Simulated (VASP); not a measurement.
# RuCl2 in VASP: further runs, part 2 of 2

VASP 6.6.1. Earlier steps stand in the parts before.

## 3. Single point, PBEsol

The input, INCAR:

```
SYSTEM = RuCl2
PREC     = Accurate       ! precision mode
ENCUT    = 520            ! plane-wave cutoff, eV
EDIFF    = 1E-6           ! SCF threshold, eV
ISMEAR   = 0              ! smearing method
SIGMA    = 0.05           ! smearing width, eV
LREAL    = .False.        ! projectors in reciprocal space
LASPH    = .True.         ! aspherical terms in the spheres
NELM     = 100            ! most SCF steps
ALGO     = Normal         ! electronic algorithm
ISIF     = 2              ! what is computed and relaxed
LWAVE    = .False.        ! write WAVECAR
LCHARG   = .False.        ! write CHGCAR
GGA      = PS             ! functional
NBANDS   = 21             ! bands
```

The input, KPOINTS:

```
Automatic mesh
0
Gamma
  12 12 6
  0 0 0
```

The input, POSCAR:

```
RuCl2
1.0
    3.5991493021      0.0000000000      0.0000000000
   -1.7995746510      3.1169547276      0.0000000000
    0.0000000000      0.0000000000      6.3422699910
Ru Cl
1 2
Direct
    0.0000000000      0.0000000000      0.0000000000
    0.3333333333      0.6666666667      0.1927259863
    0.6666666667      0.3333333333      0.8072740137
```

Potentials or basis: VASP PAW PBE potentials, release 64 (Ru_pv, Cl).

Started as:

```bash
$ cat potpaw_PBE.64/Ru_pv/POTCAR potpaw_PBE.64/Cl/POTCAR > POTCAR
$ mpirun -np 1 vasp_std > vasp.out
```

OUTCAR:

```text
SYSTEM = RuCl2
   PREC = Accurate
   ENCUT = 520
   EDIFF = 1E-6
   ISMEAR = 0
   LREAL = .False.
   LASPH = .True.
   NELM = 100
   ISIF = 2
   GGA = PS

 ion  position               nearest neighbor table
   1  0.000  0.000  0.000-   2 2.41   3 2.41   2 2.41   3 2.41   3 2.41   2 2.41
   2  0.333  0.667  0.193-   1 2.41   1 2.41   1 2.41
   3  0.667  0.333  0.807-   1 2.41   1 2.41   1 2.41

  LATTYP: Found a hexagonal cell.
 ALAT       =     3.5991493021
 C/A-ratio  =     1.7621580709

  Lattice vectors:
[... 768 lines left out ...]

  FORCE on cell =-STRESS in cart. coord.  units (eV):
  Direction    XX          YY          ZZ          XY          YZ          ZX
  --------------------------------------------------------------------------------------
  -------------------------------------------------------------------------------------
  Total       -1.9078431     -1.9078431     -1.2710561     -0.0000000      0.0000000      0.0000000
  in kB      -42.9613721    -42.9613721    -28.6220166     -0.0000000      0.0000000      0.0000000
  external PRESSURE =     -38.1815870 kB  Pullay stress =       0.0000000 kB

 VOLUME and BASIS-vectors are now :
 -----------------------------------------------------------------------------
  energy-cutoff  :      520.00
  volume of cell :       71.15
      direct lattice vectors                 reciprocal lattice vectors
     3.599149302  0.000000000  0.000000000     0.277843434  0.160412981  0.000000000
    -1.799574651  3.116954728  0.000000000     0.000000000  0.320825962  0.000000000
     0.000000000  0.000000000  6.342269991     0.000000000  0.000000000  0.157672253

 POSITION                                       TOTAL-FORCE (eV/Angst)
 -----------------------------------------------------------------------------------
      0.00000      0.00000      0.00000         0.000000      0.000000      0.000000
     -0.00000      2.07797      1.22232        -0.000000      0.000000     -0.480834
      1.79957      1.03898      5.11995         0.000000     -0.000000      0.480834
 -----------------------------------------------------------------------------------
    total drift:                               -0.000000     -0.000000      0.000000

  FREE ENERGIE OF THE ION-ELECTRON SYSTEM (eV)
  ---------------------------------------------------
  free  energy   TOTEN  =       -14.9873810315 eV

  energy  without entropy=      -14.9873810315  energy(sigma->0) =      -14.98738103
```

OSZICAR:

```text
N       E                     dE             d eps       ncg     rms          rms(c)
DAV:   1     0.206996506553E+03    0.20700E+03   -0.15019E+04  4784   0.121E+03
DAV:   2    -0.424572892005E+01   -0.21124E+03   -0.20418E+03  5005   0.301E+02
DAV:   3    -0.151288168198E+02   -0.10883E+02   -0.10808E+02  5114   0.666E+01
DAV:   4    -0.153241951084E+02   -0.19538E+00   -0.19523E+00  5342   0.918E+00
DAV:   5    -0.153295142923E+02   -0.53192E-02   -0.53186E-02  5456   0.143E+00    0.147E+01
DAV:   6    -0.150379620134E+02    0.29155E+00   -0.10864E+00  4975   0.788E+00    0.756E+00
DAV:   7    -0.150083593571E+02    0.29603E-01   -0.36910E-01  4819   0.454E+00    0.332E+00
DAV:   8    -0.149868966777E+02    0.21463E-01   -0.10038E-01  4945   0.262E+00    0.297E-01
DAV:   9    -0.149868746157E+02    0.22062E-04   -0.69827E-03  4905   0.522E-01    0.180E-01
DAV:  10    -0.149871579989E+02   -0.28338E-03   -0.13047E-03  4770   0.244E-01    0.637E-02
DAV:  11    -0.149872912984E+02   -0.13330E-03   -0.89098E-05  4889   0.684E-02    0.372E-02
DAV:  12    -0.149873755883E+02   -0.84290E-04   -0.92118E-05  4475   0.599E-02    0.164E-02
DAV:  13    -0.149873804859E+02   -0.48976E-05   -0.20951E-05  4965   0.324E-02    0.544E-03
DAV:  14    -0.149873810315E+02   -0.54565E-06   -0.19700E-06  4205   0.930E-03
   1 F= -.14987381E+02 E0= -.14987381E+02  d E =-.156717E-20
```

stdout:

```text
POSCAR found type information on POSCAR RuCl
 POSCAR found :  2 types and       3 ions
 scaLAPACK will be used
 -----------------------------------------------------------------------------
|                                                                             |
|                                                                             |
|     You enforced a specific xc type in the INCAR file but a different       |
|     I HOPE YOU KNOW WHAT YOU ARE DOING!                                     |
|                                                                             |
 -----------------------------------------------------------------------------

 LDA part: xc-table for (Slater+PW92), standard interpolation
 POSCAR, INCAR and KPOINTS ok, starting setup
 FFT: planning ... GRIDC
 FFT: planning ... GRID_SOFT
 FFT: planning ... GRID
 WAVECAR not read
 entering main loop
```

Run time: 2.7 min. Hardware: 1 thread of Oxide Virtual Turin-like, shared host; peak memory 0.24 GiB.

What came out:

| Quantity | Value |
| --- | --- |
| Free energy | -14.9874 eV |
| Pressure | -3.8 GPa |
| Largest force | 0.481 eV/Å |
| Band gap on the k mesh | 1.01 eV (least direct gap 1.01 eV) |

Forces in eV/Å, atoms in the order of the input:
```
Ru   0.000  0.000  0.000
Cl   0.000  0.000 -0.481
Cl   0.000  0.000  0.481
```

Stress tensor (GPa, compression positive):
```
-4.30  0.00  0.00
 0.00 -4.30  0.00
 0.00  0.00 -2.86
```

Caveat: the cell stands under tension; the PAW data sets were made with another functional, which shifts forces and pressure a little; this functional lacks dispersion, which binds layers or chains, so the pressure and a relaxed spacing across them are unreliable.

## 4. Single point, LDA

The input, INCAR:

```
  PREC = Accurate
  ENCUT = 520
  EDIFF = 1E-6
  ISMEAR = 0
  SIGMA = 0.05
  LREAL = False
  LASPH = True
  NELM = 80
  ALGO = Normal
  ISIF = 2
  LWAVE = False
  LCHARG = False
  GGA = CA
  NBANDS = 21
```

The input, KPOINTS:

```
regular mesh
0
Gamma
  12 12 6
```

POSCAR is that of step 3.

Potentials or basis: VASP PAW LDA potentials, release 64 (Ru_pv, Cl).

Started as:

```bash
$ cat potpaw_LDA.64/Ru_pv/POTCAR potpaw_LDA.64/Cl/POTCAR > POTCAR
$ mpirun -np 1 vasp_std > vasp.out
```

Run time: 2 min. Hardware: 1 thread of Oxide Virtual Turin-like, shared host; peak memory 0.22 GiB.

It converged, with:

* Free energy: -16.0264 eV
* Pressure: -6.1 GPa
* Largest force: 0.734 eV/Å
* Band gap on the k mesh: 0.92 eV (least direct gap 0.93 eV)

Forces on the atoms (eV/Å):
```
Ru   0.000  0.000  0.000
Cl   0.000  0.000 -0.734
Cl   0.000  0.000  0.734
```

Stress tensor (GPa, compression positive):
```
-6.72  0.00  0.00
 0.00 -6.72  0.00
 0.00  0.00 -4.83
```

Levels at points of the mesh, in eV from the valence-band top:
```tsv
k point	band 11	band 12	band 13	band 14	band 15	band 16	band 17	band 18
(0.00, 0.00, 0.00)	-3.44	-1.30	-1.30	-0.17	1.73	1.73	3.27	4.80
(0.50, 0.00, 0.00)	-4.27	-1.20	-0.47	-0.35	1.73	1.74	5.65	5.81
(0.00, 0.00, 0.50)	-3.51	-1.31	-1.31	-0.11	1.76	1.76	4.67	5.00
(0.50, 0.00, 0.50)	-4.06	-1.23	-0.47	-0.34	1.70	1.75	5.23	5.43
```

Caveat: the cell stands under tension. A k mesh can miss the band edges.

## 5. Single point, PBE (atom 2 (Cl) moved 0.08 Å along z)

The input, INCAR:

```
SYSTEM = RuCl2
PREC = Accurate
ENCUT = 520
EDIFF = 1E-6
ISMEAR = 0
SIGMA = 0.05
LREAL = .False.
LASPH = .True.
NELM = 100
ALGO = Normal
ISIF = 2
LWAVE = .False.
LCHARG = .True.
GGA = PE
LELF = .True.
LVHAR = .True.
NBANDS = 21
```

The input, KPOINTS:

```
Automatic mesh
0
Gamma
  12 12 6
  0 0 0
```

POSCAR, as its differences from that of step 4:

```diff
@@ -9,3 +9,3 @@
     0.0000000000      0.0000000000      0.0000000000
-    0.3333333333      0.6666666667      0.1927259863
+    0.3333333333      0.6666666667      0.2053397666
     0.6666666667      0.3333333333      0.8072740137
```

Potentials or basis: VASP PAW PBE potentials, release 64 (Ru_pv, Cl).

Started as:

```bash
$ cat potpaw_PBE.64/Ru_pv/POTCAR potpaw_PBE.64/Cl/POTCAR > POTCAR
$ mpirun -np 1 vasp_std > vasp.out
```

Wall time 2 min (1 thread of Oxide Virtual Turin-like, shared host); peak memory 0.24 GiB.

Results (log left out):

```yaml
Free_energy: -13.7189 eV
Pressure: -1.7 GPa
Largest_force: 0.433 eV/Å
Band_gap_on_the_k_mesh: 1.05 eV
```

Forces on the atoms (eV/Å):
```
Ru   0.000  0.000  0.194
Cl   0.000  0.000 -0.433
Cl   0.000  0.000  0.239
```

Stress tensor (GPa, compression positive):
```
-1.54  0.00  0.00
 0.00 -1.54  0.00
 0.00  0.00 -1.98
```

Levels at points of the mesh, in eV from the valence-band top:
```tsv
k point	band 10	band 11	band 12	band 13	band 14	band 15	band 16	band 17	band 18	band 19
(0.00, 0.00, 0.00)	-3.41	-3.39	-1.17	-1.17	-0.21	1.70	1.70	3.58	5.10	8.35
(0.50, 0.00, 0.00)	-4.42	-4.25	-1.16	-0.36	-0.22	1.75	1.82	5.91	5.96	7.81
(0.00, 0.00, 0.50)	-3.42	-3.42	-1.17	-1.17	-0.14	1.73	1.73	4.98	5.19	6.19
(0.50, 0.00, 0.50)	-4.39	-4.02	-1.19	-0.36	-0.22	1.71	1.84	5.50	5.60	7.68
```

Caveat: the cell differs from its parent crystal (atom 2 (Cl) moved 0.08 Å along z); this functional lacks dispersion, which binds layers or chains, so the pressure and a relaxed spacing across them are unreliable.

## 6. Summary

| level | potentials or basis | cell | gap on the mesh (eV) | pressure (GPa) | largest force (eV/Å) |
| --- | --- | --- | --- | --- | --- |
| PBE | VASP PAW PBE potentials, release 64 (Ru_pv, Cl) | a = 3.599, b = 3.599, c = 6.342 Å, angles 90.0, 90.0, 120.0°, 3 atoms, atomic positions A | 1.08 | -0.1 | - |
| PBEsol | VASP PAW PBE potentials, release 64 (Ru_pv, Cl) | a = 3.599, b = 3.599, c = 6.342 Å, angles 90.0, 90.0, 120.0°, 3 atoms, atomic positions A | 1.01 | -3.8 | 0.48 |
| LDA | VASP PAW LDA potentials, release 64 (Ru_pv, Cl) | a = 3.599, b = 3.599, c = 6.342 Å, angles 90.0, 90.0, 120.0°, 3 atoms, atomic positions A | 0.92 | -6.1 | 0.73 |
| PBE | VASP PAW PBE potentials, release 64 (Ru_pv, Cl) | a = 3.599, b = 3.599, c = 6.342 Å, angles 90.0, 90.0, 120.0°, 3 atoms, atomic positions B | 1.05 | -1.7 | 0.43 |

Alike in all rows: task single point; no spin polarisation; k mesh 12 × 12 × 6; cutoff (eV) 520; smearing gaussian 0.05 eV.

Caveats: this functional lacks dispersion, which binds layers or chains, so the pressure and a relaxed spacing across them are unreliable (at least some runs); the cell stands under tension (at least some runs); the PAW data sets were made with another functional, which shifts forces and pressure a little (at least some runs).

Absolute energies hang on the potentials; compare differences alone.
